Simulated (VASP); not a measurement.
**Pt: elastic constants with LDA**

Pt:

```xyz
1
Lattice="0.0000 1.9716 1.9716 1.9716 0.0000 1.9716 1.9716 1.9716 0.0000" Properties=species:S:1:pos:R:3 pbc="T T T"
Pt    0.0000    0.0000    0.0000
```

* Program: VASP 6.6.1
* Task: elastic constants
* Functional: LDA
* Potentials or basis: VASP PAW LDA potentials, release 64 (Pt)
* Cutoff: 600 eV
* k mesh: 18 × 18 × 18
* Occupations: fermi-dirac, width 0.15 eV
* Spin: no spin polarisation
* Dipole correction: no
* Ions in elastic constants: relaxed
* Further INCAR settings: ALGO = Normal; EDIFF = 1e-08; NBANDS = 11; IBRION = 6; POTIM = 0.015; NSW = 1; ISIF = 3

```yaml
Elastic_constants_C11_C12_C44: 321, 219, 81 GPa
Voigt_bulk_modulus: 253 GPa
```

Elastic tensor in Voigt notation (GPa, in the Cartesian axes of the cell as first typed):
```
321 219 219   0   0   0
219 321 219   0   0   0
219 219 321   0   0   0
  0   0   0  81   0   0
  0   0   0   0  81   0
  0   0   0   0   0  81
```

Clamped-ion elastic tensor (GPa):
```
321 219 219   0   0   0
219 321 219   0   0   0
219 219 321   0   0   0
  0   0   0  81   0   0
  0   0   0   0  81   0
  0   0   0   0   0  81
```

Wall time 13 min on 1 thread of AMD EPYC 9R45 96-Core Processor (Zen 5), with other jobs on the host, peak memory 0.6 GiB.

On the elastic constants: the cell is under a tension of 9.0 GPa (a pressure of −9.0 GPa), the mean of the first three numbers on the first "in kB" line of OUTCAR. By convention, VASP's IBRION = 6 tables give the curvature of the energy in logarithmic strain, while the moduli and stability follow from the slopes of stress against strain. In a stressed cell the two differ by the pressure in the nine constants of the upper-left block (C11, C12, …, C33). So 9.0 GPa was taken from those nine, and the others, such as C44, are unchanged. That makes C11 321 GPa in place of 330, and the Voigt bulk modulus 253 GPa in place of 262.

Caveat: the cell is under stress, which shifts elastic constants.
